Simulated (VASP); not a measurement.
A run of VASP 6.6.1:

INCAR

```
  ALGO = Normal
  EDIFF = 1E-6
  ENCUT = 600
  GGA = PE
  GGA_COMPAT = False
  ISIF = 2
  ISMEAR = -1
  LASPH = True
  LCHARG = True
  LELF = True
  LREAL = False
  LVHAR = True
  LWAVE = False
  NBANDS = 26
  NELM = 120
  PREC = Accurate
  SIGMA = 0.5
```

Contents of KPOINTS:

```
k-points
0
Gamma
  6 6 4
```

File POSCAR:

```
ZnSnN2
1.0
    3.3884683693      0.0000000000      0.0000000000
   -1.6942341847      2.9344996877      0.0000000000
    0.0000000000      0.0000000000      5.4645745202
Zn Sn N
1 1 2
Direct
    0.3333333333      0.6666666667     -0.0157691458
    0.6666666667      0.3333333333      0.5141018759
    0.3333333333      0.6666666667      0.3685336929
    0.6666666667      0.3333333333      0.8831335770
```

Potentials or basis: VASP PAW PBE potentials, release 64 (Zn, Sn_d, N).

Run with:

```sh
$ cat potpaw_PBE.64/Zn/POTCAR potpaw_PBE.64/Sn_d/POTCAR potpaw_PBE.64/N/POTCAR > POTCAR
$ mpirun -np 1 vasp_std > vasp.out
```

Hardware: 1 thread of Intel Xeon 8481C (shared host).

Problem. How long does it take, and how much memory?

Solution. It took 72 s on 1 thread of Intel Xeon 8481C, with other jobs on the host, peak memory 0.2 GiB. Counts: scf iterations 15, k points 24.
